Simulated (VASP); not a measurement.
A run of VASP 6.6.1:

The input INCAR:

```
PREC = Accurate
ENCUT = 600
EDIFF = 1E-6
ISMEAR = 0
SIGMA = 0.2
LREAL = False
LASPH = True
NELM = 120
ALGO = Normal
ISIF = 2
LWAVE = False
LCHARG = False
GGA = PE
NBANDS = 32
GGA_COMPAT = False
```

KPOINTS

```
Automatic mesh
0
Gamma
  3 3 3
```

The input POSCAR:

```
Si4N
1.0
    3.4293610054     -5.3175039555      0.0000000000
    3.4293610054      5.3175039555      0.0000000000
    0.0000000000      0.0000000000      4.9656746601
Si N
8 2
Direct
    0.6794358943      0.6794358943      0.8016806502
    0.3205641057      0.3205641057      0.8016806502
    0.5850223293      0.8483890995      0.4176358080
    0.4149776707      0.1516109005      0.4176358080
    0.8483890995      0.5850223293      0.4176358080
    0.1516109005      0.4149776707      0.4176358080
    0.8269130591      0.1730869409      0.1453262428
    0.1730869409      0.8269130591      0.1453262428
    0.3402867034      0.6597132966      0.2335016310
    0.6597132966      0.3402867034      0.2335016310
```

Potentials or basis: VASP PAW PBE potentials, release 64 (Si, N).

Run with:

```bash
$ cat potpaw_PBE.64/Si/POTCAR potpaw_PBE.64/N/POTCAR > POTCAR
$ mpirun -np 1 vasp_std > vasp.out
```

Hardware: 1 thread of Intel Xeon 8481C, with other jobs on the host.

Estimate the wall time of this run.

Run time: 80 s on 1 thread of Intel Xeon 8481C (shared host), peak memory 0.34 GiB. Counts: scf iterations 15, k points 8.
